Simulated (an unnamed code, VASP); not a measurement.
# PtS2: VASP beside the unnamed code

POSCAR

```
PtS2
1.0
    3.5526415803      0.0000000000      0.0000000000
   -1.7763207902      3.0766778591      0.0000000000
    0.0000000000      0.0000000000      5.1227110450
Pt S
1 2
Direct
    0.0000000000      0.0000000000      0.0000000000
    0.3333333333      0.6666666667      0.2392599773
    0.6666666667      0.3333333333      0.7607400227
```

File INCAR.step1:

```
SYSTEM = PtS2
ALGO = Normal
EDIFF = 1E-5
ENCUT = 520
GGA = PE
ISIF = 2
ISMEAR = 0
LASPH = .TRUE.
LCHARG = .FALSE.
LREAL = .FALSE.
LWAVE = .TRUE.
NBANDS = 18
NELM = 100
PREC = Accurate
SIGMA = 0.01
```

Contents of INCAR.step2:

```
SYSTEM = PtS2
AEXX = 0.1
ALGO = Normal
EDIFF = 1E-6
ENCUT = 520
GGA = PE
HFSCREEN = 0.3
ISIF = 2
ISMEAR = 0
ISTART = 1
LASPH = .TRUE.
LCHARG = .FALSE.
LHFCALC = .TRUE.
LREAL = .FALSE.
LWAVE = .FALSE.
NBANDS = 18
NELM = 100
PREC = Accurate
PRECFOCK = Normal
SIGMA = 0.01
```

KPOINTS

```
k-points
0
G
  6 6 2
  0 0 0
```

Input for the unnamed code:

```yaml
crystal:
  lattice:
    - [3.5526415803, 0.0, 0.0]
    - [-1.7763207902, 3.0766778591, 0.0]
    - [0.0, 0.0, 5.122711045]
  atoms:
    - { symbol: Pt, position: [0.0, 0.0, 0.0] }
    - { symbol: S, position: [0.3333333333, 0.6666666667, 0.2392599773] }
    - { symbol: S, position: [0.6666666667, 0.3333333333, 0.7607400227] }
kpoints:
  mp_grid: { grid: [6, 6, 2] }
hamiltonian:
  xc: { exchange: pbe, correlation: pbe, exx: { coeff: 0.1, omega: 0.3 } }
scf:
  occupations: { method: fixed }
  n_extra_bands: 4
output:
  forces: true
  stress: true
  eigenvalues: true
```

Alike in both runs: task single point; functional PBE-based screened hybrid with a share of 0.1 of exact exchange and HFSCREEN = 0.3; k mesh 6 × 6 × 2; no spin polarisation.

```csv
,VASP,unnamed code
version,VASP 6.6.1,unnamed code
potentials or method,"VASP PAW PBE potentials, release 64 (Pt, S)",plane waves
plane-wave cutoff (eV),520,420
occupations,"gaussian, width 0.01 eV",fixed
valence electrons in the cell,22,30
```

```tsv
	VASP	unnamed code	unnamed code less VASP
gap on the k mesh at the Fermi level (eV)	1.00	1.01	+0.009
pressure (GPa)	1.6	2.0	+0.47
traceless stress, the component that is largest in VASP (GPa)	-0.16	-0.26	-0.098
rms of the force components (eV/Å)	0.058	0.041	-0.0169
```

VASP's potentials were made for PBE, not for PBE-based screened hybrid. Atom by atom the forces differ by 0.017 eV/Å (rms over components). VASP's potentials hold 22 valence electrons a cell and the unnamed code's 30, so a difference there can come from the potentials and not from the codes. The unnamed code's warnings: stress exchange threshold loose, stress scf threshold loose.

The k mesh is coarse, so the values compare programs but aren't converged. Neither program's run includes spin-orbit coupling.

How long it took:

- unnamed code: 14 s of wall time on 4 threads of an Arm Neoverse N1, started by `dft run input.yaml --threads 4 --pin off --max-ram 3686MiB --backend cpu --events-out ev --progress --plain --runs-dir out`.

Each run was timed once on a shared host, so it is rough. A time includes anything else that the run computed. The unnamed code was a development build.
